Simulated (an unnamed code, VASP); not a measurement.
## In2GeO: VASP beside the unnamed code

```xyz
4
Lattice="4.8962 0.0000 0.0000 -2.4481 4.2403 0.0000 0.0000 0.0000 4.6756" Properties=species:S:1:pos:R:3 pbc="T T T"
In    0.0000    2.8268    3.2179
In    2.4481    1.4134    1.4577
Ge    0.0000    0.0000    0.0000
O     0.0000    0.0000    2.3378
```

Alike in both runs: task single point; functional PBE; k mesh 6 × 6 × 4; occupations gaussian, width 0.1 eV; no spin polarisation.

|  | VASP | unnamed code |
| --- | --- | --- |
| version | VASP 6.6.1 | unnamed code |
| potentials or method | VASP PAW PBE potentials, release 64 (In_d, Ge_d, O) | scalar-relativistic, plane waves, PAW |
| plane-wave cutoff (eV) | 520 | 420 |
| valence electrons in the cell | 46 | 46 |

VASP gave:

| Quantity | Value |
| --- | --- |
| gap on the k mesh at the Fermi level (eV) | none |
| pressure (GPa) | -5.4 |
| traceless stress, the component that is largest in VASP (GPa) | -2.53 |
| rms of the force components (eV/Å) | 0.084 |

Problem. Which values does the unnamed code return?

Solution. gap on the k mesh at the Fermi level (eV): none; pressure (GPa): -5.4; traceless stress, the component that is largest in VASP (GPa): -2.57; rms of the force components (eV/Å): 0.084.

Atom by atom the forces differ by 0.000 eV/Å (rms over components). A gap of «none» marks a metal or a gap that the smearing closes.

Run times:

|  | VASP | unnamed code |
| --- | --- | --- |
| wall time | not given | 8.7 s |
| run on | 1 core | 1 thread |
| processor | Intel Xeon Platinum 8488C (Sapphire Rapids) | Intel Xeon at 2.5 GHz (Skylake/Cascade Lake) |
| launch command | `mpirun -np 1 vasp_std > vasp.out` | `dft run input.yaml --threads 1 --pin off --max-ram 2560MiB --backend cpu --events-out ev --progress --plain --runs-dir out` |

Each run was timed once on a host shared with other jobs, which can slow it. A time includes anything else that the run computed. The unnamed code was a development build.
